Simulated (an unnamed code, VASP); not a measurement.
# SrPb2: VASP beside the unnamed code

```xyz
6
Lattice="0.0000 4.7217 4.7217 4.7217 0.0000 4.7217 4.7217 4.7217 0.0000" Properties=species:S:1:pos:R:3 pbc="T T T"
Sr    4.7217    4.7217    4.7217
Sr    7.0826    7.0826    7.0826
Pb    1.1804    1.1804    1.1804
Pb    1.1804    3.5413    3.5413
Pb    3.5413    3.5413    1.1804
Pb    3.5413    1.1804    3.5413
```

Alike in both runs: functional PBE; k mesh 8 × 8 × 8; occupations gaussian, width 0.1 eV; no spin polarisation.

The unnamed code relaxed the structure, and its values are those at the end. VASP's run is a single point on that final structure, the one shown.

|  | VASP | unnamed code |
| --- | --- | --- |
| version | VASP 6.6.1 | unnamed code |
| potentials or method | VASP PAW PBE potentials, release 64 (Sr_sv, Pb_d) | scalar-relativistic, plane waves, PAW |
| plane-wave cutoff (eV) | 520 | 420 |
| valence electrons in the cell | 76 | 76 |

|  | VASP | unnamed code | unnamed code less VASP |
| --- | --- | --- | --- |
| gap on the k mesh at the Fermi level (eV) | none | none | - |
| pressure (GPa) | 0.0 | 0.0 | +0.02 |

A gap of «none» marks a metal or a gap that the smearing closes. With one functional, cell and mesh, what is left measures potentials, basis and numerics.

Spin-orbit coupling is off throughout.

Time and hardware:

- unnamed code: 89 s of wall time on 1 thread of an Intel Xeon Platinum 8259CL (Skylake/Cascade Lake), started by `dft run input.yaml --threads 1 --pin off --max-ram 2560MiB --backend cpu --events-out ev --progress --plain --runs-dir out`.

Each time is that of a single run on a host shared with other jobs, which can slow it. The unnamed code's time covers its whole relaxation, of 4 steps. The unnamed code was a development build.
